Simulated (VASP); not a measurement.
# MgAl35N36 (a cell with a defect) in VASP: a series of runs

MgAl35N36 (a cell with a defect) is run at these levels: PBE; tasks: relaxation of the atoms.

Program: VASP 6.6.1. These are calculated values, not measurements. Logs are shortened: lines on timing, memory, paths and dates and some standing lists are left out, and cuts for length are marked.

## 1. The cell of the first run

The cell holds a defect, 72 atoms: a = 9.389 Å, b = 9.389 Å, c = 10.035 Å, α = 90.00°, β = 90.00°, γ = 120.00°.

## 2. Relaxation of the atoms, PBE

The input, INCAR:

```
PREC     = Accurate       # precision mode
ENCUT    = 520            # plane-wave cutoff, eV
EDIFF    = 1E-7           # SCF threshold, eV
ISMEAR   = 0              # smearing method
SIGMA    = 0.01           # smearing width, eV
LREAL    = Auto         
LASPH    = T              # aspherical terms in the spheres
NELM     = 60             # most SCF steps
ALGO     = Normal         # electronic algorithm
ISIF     = 2              # what is computed and relaxed
LWAVE    = F              # write WAVECAR
LCHARG   = F              # write CHGCAR
GGA      = PE             # functional
IBRION   = 2              # ionic algorithm
NSW      = 100            # ionic steps
EDIFFG   = -0.03          # ionic threshold
NELECT   = 288.0        
LUSENCCL = F
```

The input, KPOINTS:

```
Automatic mesh
0
Gamma
  1 1 1
  0.25 0.25 0.25
```

The input, POSCAR:

```
MgAl35N36
1.0
    9.3892708700      0.0000000900      0.0000000000
   -4.6946355100      8.1313470500      0.0000000000
    0.0000000000      0.0000000000     10.0348065900
Al N Mg
35 36 1
Direct
    0.2222222200      0.1111111100      0.2496176900
    0.1111111100      0.2222222200      0.4996176900
    0.2222222200      0.1111111100      0.7496176900
    0.1111111100      0.2222222200      0.9996176900
    0.2222222200      0.4444444400      0.2496176900
    0.1111111100      0.5555555600      0.4996176900
    0.2222222200      0.4444444400      0.7496176900
    0.1111111100      0.5555555600      0.9996176900
    0.2222222200      0.7777777800      0.2496176900
    0.1111111100      0.8888888900      0.4996176900
    0.2222222200      0.7777777800      0.7496176900
    0.1111111100      0.8888888900      0.9996176900
    0.5555555600      0.1111111100      0.2496176900
    0.4444444400      0.2222222200      0.4996176900
    0.5555555600      0.1111111100      0.7496176900
    0.4444444400      0.2222222200      0.9996176900
    0.5555555600      0.4444444400      0.2496176900
    0.5555555600      0.4444444400      0.7496176900
    0.4444444400      0.5555555600      0.9996176900
    0.5555555600      0.7777777800      0.2496176900
    0.4444444400      0.8888888900      0.4996176900
    0.5555555600      0.7777777800      0.7496176900
    0.4444444400      0.8888888900      0.9996176900
    0.8888888900      0.1111111100      0.2496176900
    0.7777777800      0.2222222200      0.4996176900
    0.8888888900      0.1111111100      0.7496176900
    0.7777777800      0.2222222200      0.9996176900
    0.8888888900      0.4444444400      0.2496176900
    0.7777777800      0.5555555600      0.4996176900
    0.8888888900      0.4444444400      0.7496176900
    0.7777777800      0.5555555600      0.9996176900
    0.8888888900      0.7777777800      0.2496176900
    0.7777777800      0.8888888900      0.4996176900
    0.8888888900      0.7777777800      0.7496176900
    0.7777777800      0.8888888900      0.9996176900
    0.2222222200      0.1111111100      0.4403823100
    0.1111111100      0.2222222200      0.1903823100
    0.2222222200      0.1111111100      0.9403823100
    0.1111111100      0.2222222200      0.6903823100
    0.2222222200      0.4444444400      0.4403823100
    0.1111111100      0.5555555600      0.1903823100
    0.2222222200      0.4444444400      0.9403823100
    0.1111111100      0.5555555600      0.6903823100
    0.2222222200      0.7777777800      0.4403823100
    0.1111111100      0.8888888900      0.1903823100
    0.2222222200      0.7777777800      0.9403823100
    0.1111111100      0.8888888900      0.6903823100
    0.5555555600      0.1111111100      0.4403823100
    0.4444444400      0.2222222200      0.1903823100
    0.5555555600      0.1111111100      0.9403823100
    0.4444444400      0.2222222200      0.6903823100
    0.5555555600      0.4444444400      0.4403823100
    0.4444444400      0.5555555600      0.1903823100
    0.5555555600      0.4444444400      0.9403823100
    0.4444444400      0.5555555600      0.6903823100
    0.5555555600      0.7777777800      0.4403823100
    0.4444444400      0.8888888900      0.1903823100
    0.5555555600      0.7777777800      0.9403823100
    0.4444444400      0.8888888900      0.6903823100
    0.8888888900      0.1111111100      0.4403823100
    0.7777777800      0.2222222200      0.1903823100
    0.8888888900      0.1111111100      0.9403823100
    0.7777777800      0.2222222200      0.6903823100
    0.8888888900      0.4444444400      0.4403823100
    0.7777777800      0.5555555600      0.1903823100
    0.8888888900      0.4444444400      0.9403823100
    0.7777777800      0.5555555600      0.6903823100
    0.8888888900      0.7777777800      0.4403823100
    0.7777777800      0.8888888900      0.1903823100
    0.8888888900      0.7777777800      0.9403823100
    0.7777777800      0.8888888900      0.6903823100
    0.4444444400      0.5555555600      0.4996176900
```

Potentials or basis: VASP PAW PBE potentials, release 64 (Al, N, Mg).

Command:

```bash
$ cat potpaw_PBE.64/Al/POTCAR potpaw_PBE.64/N/POTCAR potpaw_PBE.64/Mg/POTCAR > POTCAR
$ mpirun -np 1 vasp_std > vasp.out
```

OUTCAR:

```text
PREC = Accurate
   ENCUT = 520
   EDIFF = 1E-7
   ISMEAR = 0
   LREAL = Auto
   LASPH = T
   NELM = 60
   ISIF = 2
   GGA = PE
   IBRION = 2
   NSW = 100
   EDIFFG = -0.03
   NELECT = 288.0

 ion  position               nearest neighbor table
   1  0.222  0.111  0.250-  37 1.90  45 1.90  49 1.90  36 1.91   2 3.09   4 3.09  10 3.09  12 3.09
                            14 3.09  16 3.09   5 3.13   9 3.13  24 3.13  32 3.13  17 3.13  13 3.13
   2  0.111  0.222  0.500-  36 1.90  40 1.90  60 1.90  39 1.91   1 3.09   3 3.09   5 3.09   7 3.09
                            24 3.09  26 3.09  10 3.13  14 3.13  25 3.13  33 3.13  72 3.13   6 3.13
   3  0.222  0.111  0.750-  39 1.90  47 1.90  51 1.90  38 1.91   2 3.09   4 3.09  10 3.09  12 3.09
                            14 3.09  16 3.09   7 3.13  11 3.13  26 3.13  34 3.13  18 3.13  15 3.13
   4  0.111  0.222  1.000-  38 1.90  42 1.90  62 1.90  37 1.91   1 3.09   3 3.09   5 3.09   7 3.09
                            24 3.09  26 3.09  12 3.13  16 3.13  27 3.13  35 3.13  19 3.13   8 3.13
   5  0.222  0.444  0.250-  37 1.90  53 1.90  41 1.90  40 1.91   2 3.09   4 3.09  19 3.09  72 3.09
                             6 3.09   8 3.09   1 3.13  28 3.13  24 3.13   9 3.13  17 3.13  20 3.13
   6  0.111  0.556  0.500-  44 1.90  64 1.90  40 1.90  43 1.91   9 3.09  11 3.09  28 3.09  30 3.09
                             5 3.09   7 3.09  10 3.13  72 3.13  29 3.13  21 3.13  25 3.13   2 3.13
   7  0.222  0.444  0.750-  39 1.90  55 1.90  43 1.90  42 1.91   2 3.09   4 3.09  19 3.09  72 3.09
                             6 3.09   8 3.09   3 3.13  30 3.13  26 3.13  11 3.13  18 3.13  22 3.13
   8  0.111  0.556  1.000-  46 1.90  66 1.90  42 1.90  41 1.91   9 3.09  11 3.09  28 3.09  30 3.09
                             5 3.09   7 3.09  12 3.13  19 3.13  31 3.13  23 3.13  27 3.13   4 3.13
   9  0.222  0.778  0.250-  45 1.90  41 1.90  57 1.90  44 1.91  10 3.09  12 3.09   6 3.09   8 3.09
[... 87 lines left out ...]
  70  0.889  0.778  0.940-  35 1.90  31 1.90  12 1.90  34 1.91
  71  0.778  0.889  0.690-  34 1.90  26 1.90  22 1.90  33 1.91
  72  0.444  0.556  0.500-  56 1.90  40 1.90  52 1.90  55 1.91  20 3.09  22 3.09   5 3.09   7 3.09
                            17 3.09  18 3.09  21 3.13   6 3.13   2 3.13  33 3.13  14 3.13  29 3.13

  LATTYP: Found a hexagonal cell.
 ALAT       =     9.3892708700
 C/A-ratio  =     1.0687524866

  Lattice vectors:

 A1 = (   9.3892708700,   0.0000000900,   0.0000000000)
 A2 = (  -4.6946355100,   8.1313470500,   0.0000000000)
 A3 = (   0.0000000000,   0.0000000000,  10.0348065900)

Analysis of symmetry for initial positions (statically):
=====================================================================
 Subroutine PRICEL returns:
 Original cell was already a primitive cell.

 Routine SETGRP: Setting up the symmetry group for a
 hexagonal supercell.

 Subroutine GETGRP returns: Found  6 space group operations
 (whereof  2 operations were pure point group operations)
 out of a pool of 24 trial point group operations.

The static configuration has the point symmetry C_1h.
 The point group associated with its full space group is C_3v.

Analysis of symmetry for dynamics (positions and initial velocities):
=====================================================================
 Subroutine PRICEL returns:
 Original cell was already a primitive cell.

 Routine SETGRP: Setting up the symmetry group for a
 hexagonal supercell.

 Subroutine GETGRP returns: Found  6 space group operations
 (whereof  2 operations were pure point group operations)
 out of a pool of 24 trial point group operations.

The dynamic configuration has the point symmetry C_1h.
 The point group associated with its full space group is C_3v.

 Subroutine INISYM returns: Found  6 space group operations
 (whereof  2 operations are pure point group operations),
 and found     1 'primitive' translations

----------------------------------------------------------------------------------------

                                     Primitive cell

[... 204 lines left out ...]
   ENCUT  =  520.0 eV  38.22 Ry    6.18 a.u.  17.46 17.46 18.66*2*pi/ulx,y,z
   NELM   =     60;   NELMIN=  2; NELMDL= -5     # of ELM steps
   EDIFF  = 0.1E-06   stopping-criterion for ELM
   LREAL  =      T    real-space projection
   EDIFFG = -.3E-01   stopping-criterion for IOM
   NSW    =    100    number of steps for IOM
   IBRION =      2    ionic relax: 0-MD 1-quasi-New 2-CG
   NFREE  =      1    steps in history (QN), initial steepest desc. (CG)
   ISIF   =      2    stress and relaxation
   ISYM   =      2    0-nonsym 1-usesym 2-fastsym
   POTIM  = 0.5000    time-step for ionic-motion
   TEBEG  =    0.0;   TEEND  =   0.0 temperature during run
   PSTRESS=    0.0 pullay stress
   NELECT =     288.0000    total number of electrons
   NUPDOWN=      -1.0000    fix difference up-down
   EMIN   =  10.00;   EMAX   =-10.00  energy-range for DOS
   EFERMI =   0.00;   METHOD = LEGACY
   ISMEAR =     0;   SIGMA  =   0.01  broadening in eV -4-tet -1-fermi 0-gaus
   EFERMI_NEDOS =   21; number of points for ismear=-14 and -15
   IALGO  =     38    algorithm
   IMIX   =      4    mixing-type and parameters
     AMIX     =   0.40;   BMIX     =  1.00
     AMIX_MAG =   1.60;   BMIX_MAG =  1.00
  volume/ion in A,a.u.               =      10.64        71.81
  Fermi-wavevector in a.u.,A,eV,Ry     =   1.181511  2.232733 18.993310  1.395969
  Thomas-Fermi vector in A             =   2.317783
   LORBIT       =      0    0 simple, 1 ext, 2 COOP (PROOUT), +10 PAW based schemes
   GGA     = PE    functional components
   LHFCALC =     F    Hartree Fock is set to
   AEXX    =    0.0000 exact exchange contribution
   IVDW    =     0    specifies the selected vdW correction
   LEPSILON=     F    determine dielectric tensor
   LRPA    =     F    only Hartree local field effects (RPA)
 conjugate gradient relaxation of ions
 non-spin polarized calculation
 Gauss-broadening in eV      SIGMA  =   0.01
  energy-cutoff  :      520.00
  volume of cell :      766.13
 maximum number of plane-waves:     20622
 NGX is ok and might be reduce to    70

--------------------------------------- Ionic step        1  -------------------------------------------

 number of electron     287.9999968 magnetization

 Free energy of the ion-electron system (eV)
  ---------------------------------------------------
  ext. energy  EPLUGINS =         0.00000000
  ---------------------------------------------------
  free energy    TOTEN  =      -524.83701453 eV

  energy without entropy =     -524.83701453  energy(sigma->0) =     -524.83701453

------------------------ aborting loop because EDIFF is reached ----------------------------------------

  FORCE on cell =-STRESS in cart. coord.  units (eV):
  Direction    XX          YY          ZZ          XY          YZ          ZX
  --------------------------------------------------------------------------------------
  -------------------------------------------------------------------------------------
  Total       13.3392907     13.3392907     15.7474316      0.0000000      0.0000000      0.0000000
  in kB       27.8958723     27.8958723     32.9319115      0.0000000      0.0000000      0.0000000
  external PRESSURE =      29.5745520 kB  Pullay stress =       0.0000000 kB
[... 299 lines left out ...]
  FREE ENERGIE OF THE ION-ELECTRON SYSTEM (eV)
  ---------------------------------------------------
  free  energy   TOTEN  =      -525.4919655822 eV

  energy  without entropy=     -525.4919655822  energy(sigma->0) =     -525.49196558

[... ionic steps 4 to 7 ...]

--------------------------------------- Ionic step        8  -------------------------------------------

 number of electron     287.9999980 magnetization

------------------------ aborting loop because EDIFF is reached ----------------------------------------
[... 207 lines left out ...]
--------------------------------------- Ionic step       10  -------------------------------------------

 number of electron     287.9999981 magnetization

 Free energy of the ion-electron system (eV)
  ---------------------------------------------------
  ext. energy  EPLUGINS =         0.00000000
  ---------------------------------------------------
  free energy    TOTEN  =      -525.60105564 eV

  energy without entropy =     -525.60105564  energy(sigma->0) =     -525.60105564

 E-fermi :   6.0351     XC(G=0): -10.8379

 val. band max:        5.9186354963   @ k =   0.2500   0.2500   0.2500
 cond. band min:      11.0764870877   @ k =   0.2500   0.2500   0.2500
 fundamental gap:      5.1578515913
 Fermi energy:         6.0351206149

 k-point     1 :       0.2500    0.2500    0.2500
  band No.  band energies     occupation
      1      -8.9153      2.00000
      2      -8.6296      2.00000
      3      -8.5478      2.00000
      4      -8.4584      2.00000
      5      -8.2150      2.00000
      6      -8.0831      2.00000
[... 148 lines left out ...]
    155      11.8711      0.00000
    156      11.8913      0.00000
 [bands above 156 left out]

------------------------ aborting loop because EDIFF is reached ----------------------------------------

  FORCE on cell =-STRESS in cart. coord.  units (eV):
  Direction    XX          YY          ZZ          XY          YZ          ZX
  --------------------------------------------------------------------------------------
  -------------------------------------------------------------------------------------
  Total       13.5105899     13.5105899     16.5479855      0.0000000      0.0000000     -0.0000000
  in kB       28.2541026     28.2541026     34.6060745      0.0000000      0.0000000     -0.0000000
  external PRESSURE =      30.3714266 kB  Pullay stress =       0.0000000 kB
[... 87 lines left out ...]
  FREE ENERGIE OF THE ION-ELECTRON SYSTEM (eV)
  ---------------------------------------------------
  free  energy   TOTEN  =      -525.6010556352 eV

  energy  without entropy=     -525.6010556352  energy(sigma->0) =     -525.60105564

 reached required accuracy - stopping structural energy minimisation
```

Run time: 8.6 min. Hardware: 1 × NVIDIA H100 80GB with 1 thread of AMD EPYC 7R13 (Zen 3), shared host; peak memory 1.6 GiB.

What came out:

```
Free energy                  : -525.6011 eV
Energy gained by relaxing    : 10.6 meV/atom
Ionic steps                  : 10
Largest force after relaxing : 0.018 eV/Å
```

Forces in eV/Å, atoms in the order of the input:
```
Al   0.000 -0.001  0.003
Al   0.004  0.017  0.002
Al   0.000  0.002 -0.009
Al   0.001 -0.002 -0.001
Al   0.009  0.005 -0.007
Al   0.017 -0.004  0.002
Al   0.008  0.005  0.012
Al  -0.001  0.002 -0.001
Al  -0.001  0.001  0.003
Al   0.000  0.000  0.002
Al   0.002 -0.001 -0.009
Al   0.000  0.000 -0.006
Al  -0.001 -0.001  0.003
Al  -0.004  0.017  0.002
Al   0.000  0.000 -0.006
Al  -0.001 -0.002 -0.001
Al  -0.009  0.005 -0.007
Al  -0.008  0.005  0.012
Al   0.000  0.000  0.018
Al   0.000 -0.011 -0.007
Al   0.012 -0.012  0.002
Al   0.000 -0.009  0.012
Al  -0.002  0.000 -0.001
Al   0.001 -0.001  0.003
Al   0.000  0.000 -0.009
Al   0.000  0.000 -0.006
Al   0.000  0.000 -0.005
Al   0.000  0.002  0.003
Al  -0.017 -0.004  0.002
Al   0.000  0.001 -0.006
Al   0.001  0.002 -0.001
Al   0.001  0.001  0.003
Al  -0.012 -0.012  0.002
Al  -0.002 -0.001 -0.009
Al   0.002  0.000 -0.001
N    0.000  0.006  0.003
N    0.002  0.002  0.003
N    0.000 -0.010 -0.004
N    0.001  0.011  0.001
N    0.007  0.004 -0.015
N    0.003  0.001  0.003
N    0.009  0.005  0.005
N    0.010 -0.005  0.001
N    0.005 -0.003  0.003
N    0.000  0.000 -0.007
N   -0.009  0.005 -0.004
N    0.000  0.000 -0.012
N   -0.004 -0.003  0.007
N   -0.002  0.002  0.003
N    0.008  0.005  0.002
N   -0.001  0.011  0.001
N   -0.007  0.004 -0.015
N    0.000  0.000  0.006
N   -0.009  0.005  0.005
N    0.000  0.000  0.010
N    0.000 -0.008 -0.015
N    0.001 -0.003  0.003
N    0.000 -0.010  0.005
N    0.009 -0.006  0.001
N    0.004 -0.003  0.007
N    0.000  0.000 -0.006
N   -0.008  0.005  0.002
N    0.000  0.000 -0.013
N    0.000  0.005  0.007
N   -0.003  0.001  0.003
N    0.000 -0.010  0.002
N   -0.010 -0.005  0.001
N   -0.005 -0.003  0.003
N   -0.001 -0.003  0.003
N    0.009  0.005 -0.004
N   -0.009 -0.006  0.001
Mg   0.000  0.000  0.014
```

The path:
```tsv
step	energy change (eV)	largest force (eV/Å)	pressure (GPa)
1	0.0000	2.8632	2.96
2	-0.3960	1.3383	3.26
3	-0.6550	0.4855	3.01
4	-0.7492	0.1493	3.02
5	-0.7493	0.1526	3.02
6	-0.7601	0.0756	3.04
7	-0.7602	0.0815	3.04
8	-0.7629	0.0369	3.04
9	-0.7630	0.0414	3.04
10	-0.7640	0.0181	3.04
```

Final structure:
```cif
data_structure
_symmetry_space_group_name_H-M 'P 1'
_symmetry_Int_Tables_number 1
_cell_length_a 9.3893
_cell_length_b 9.3893
_cell_length_c 10.0348
_cell_angle_alpha 90.000
_cell_angle_beta 90.000
_cell_angle_gamma 120.000
_cell_volume 766.13
loop_
_atom_site_label
_atom_site_type_symbol
_atom_site_fract_x
_atom_site_fract_y
_atom_site_fract_z
_atom_site_occupancy
Al1 Al 0.22235 0.11136 0.25004 1
Al2 Al 0.11042 0.22315 0.49900 1
Al3 Al 0.22241 0.11149 0.74915 1
Al4 Al 0.11073 0.22187 0.99983 1
Al5 Al 0.22075 0.44371 0.25050 1
Al6 Al 0.11042 0.55394 0.49900 1
Al7 Al 0.22326 0.44496 0.75071 1
Al8 Al 0.11073 0.55552 0.99983 1
Al9 Al 0.22235 0.77765 0.25004 1
Al10 Al 0.11111 0.88889 0.49949 1
Al11 Al 0.22241 0.77759 0.74915 1
Al12 Al 0.11111 0.88889 0.99976 1
Al13 Al 0.55510 0.11088 0.25069 1
Al14 Al 0.44606 0.22315 0.49900 1
Al15 Al 0.55546 0.11106 0.74922 1
Al16 Al 0.44448 0.22187 0.99983 1
Al17 Al 0.55629 0.44371 0.25050 1
Al18 Al 0.55504 0.44496 0.75071 1
Al19 Al 0.44444 0.55556 0.99842 1
Al20 Al 0.55629 0.77925 0.25050 1
Al21 Al 0.44606 0.88958 0.49900 1
Al22 Al 0.55504 0.77674 0.75071 1
Al23 Al 0.44448 0.88927 0.99983 1
Al24 Al 0.88912 0.11088 0.25069 1
Al25 Al 0.77778 0.22222 0.49880 1
Al26 Al 0.88894 0.11106 0.74922 1
Al27 Al 0.77778 0.22222 0.99989 1
Al28 Al 0.88912 0.44490 0.25069 1
Al29 Al 0.77685 0.55394 0.49900 1
Al30 Al 0.88894 0.44454 0.74922 1
Al31 Al 0.77813 0.55552 0.99983 1
Al32 Al 0.88864 0.77765 0.25004 1
Al33 Al 0.77685 0.88958 0.49900 1
Al34 Al 0.88851 0.77759 0.74915 1
Al35 Al 0.77813 0.88927 0.99983 1
N1 N 0.22211 0.11088 0.44052 1
N2 N 0.11054 0.22090 0.18922 1
N3 N 0.22215 0.11096 0.93985 1
N4 N 0.11091 0.22202 0.69065 1
N5 N 0.20755 0.43711 0.43623 1
N6 N 0.11054 0.55631 0.18922 1
N7 N 0.22024 0.44346 0.94201 1
N8 N 0.11091 0.55555 0.69065 1
N9 N 0.22211 0.77789 0.44052 1
N10 N 0.11111 0.88889 0.19027 1
N11 N 0.22215 0.77785 0.93985 1
N12 N 0.11111 0.88889 0.69035 1
N13 N 0.55524 0.11095 0.44057 1
N14 N 0.44369 0.22090 0.18922 1
N15 N 0.55580 0.11124 0.93985 1
N16 N 0.44445 0.22202 0.69065 1
N17 N 0.56289 0.43711 0.43623 1
N18 N 0.44444 0.55556 0.19029 1
N19 N 0.55654 0.44346 0.94201 1
N20 N 0.44444 0.55556 0.70334 1
N21 N 0.56289 0.79245 0.43623 1
N22 N 0.44369 0.88946 0.18922 1
N23 N 0.55654 0.77976 0.94201 1
N24 N 0.44445 0.88909 0.69065 1
N25 N 0.88905 0.11095 0.44057 1
N26 N 0.77778 0.22222 0.19051 1
N27 N 0.88876 0.11124 0.93985 1
N28 N 0.77778 0.22222 0.69008 1
N29 N 0.88905 0.44476 0.44057 1
N30 N 0.77910 0.55631 0.18922 1
N31 N 0.88876 0.44420 0.93985 1
N32 N 0.77798 0.55555 0.69065 1
N33 N 0.88912 0.77789 0.44052 1
N34 N 0.77910 0.88946 0.18922 1
N35 N 0.88904 0.77785 0.93985 1
N36 N 0.77798 0.88909 0.69065 1
Mg1 Mg 0.44444 0.55556 0.49848 1
```

Levels at points of the mesh, in eV from the Fermi level:
```csv
k point,band 142,band 143,band 144,band 145,band 146,band 147
"(0.25, 0.25, 0.25)",-0.39,-0.14,-0.12,5.04,5.07,5.12
```

Caveat: the k points lie up to 0.77 Å⁻¹ apart; the cell carries a net charge on a neutralising background, which shifts energy and pressure; the cell is charged against a uniform background, so pressure and absolute levels hang on convention.

(Continued in part 2 of 2.)
